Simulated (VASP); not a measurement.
Here is a VASP 6.6.1 calculation.

File INCAR:

```
ALGO = Normal
EDIFF = 1E-6
ENCUT = 520
GGA = PS
ISIF = 2
ISMEAR = 0
IVDW = 12
LASPH = True
LCHARG = False
LREAL = False
LWAVE = False
NBANDS = 19
NELM = 100
PREC = Accurate
SIGMA = 0.05
```

The input KPOINTS:

```
k-points
0
Gamma
  9 9 9
```

The input POSCAR:

```
NaHF2
1.0
    1.7938500000      1.0356797804      4.2401666667
   -1.7938500000      1.0356797804      4.2401666667
    0.0000000000     -2.0713595608      4.2401666667
Na H F
1 1 2
Direct
    0.0000000000      0.0000000000      0.0000000000
    0.5000000000      0.5000000000      0.5000000000
    0.4168825606      0.4168825606      0.4168825606
    0.5831174394      0.5831174394      0.5831174394
```

Potentials or basis: VASP PAW PBE potentials, release 64 (Na_pv, H, F).

Launch:

```sh
$ cat potpaw_PBE.64/Na_pv/POTCAR potpaw_PBE.64/H/POTCAR potpaw_PBE.64/F/POTCAR > POTCAR
$ mpirun -np 1 vasp_std > vasp.out
```

Question: Predict the pressure.

Answer: 6.3 GPa.

Question: Estimate the dispersion energy per atom.

Answer: -0.070 eV.

Question: Estimate the largest force.

Answer: 3.103 eV/Å.

Question: What does it give for the band gap on the k mesh?

Answer: 6.76 eV (least direct gap 6.77 eV).

Stress tensor (GPa, compression positive):
```
-2.12  0.00  0.00
 0.00 -2.12  0.00
 0.00  0.00 23.29
```

Caveat: the stress differs along the axes, from -2 to 23 GPa; the PAW data sets were made with another functional, which shifts forces and pressure a little. PBEsol gaps usually lie below the measured ones, often by a third to a half.

The PBEsol+D3(BJ) single point behind this (4 atoms in its input) took 2.6 min (wall time) on one MPI rank of virtual AMD Turin. The host was shared with other jobs.
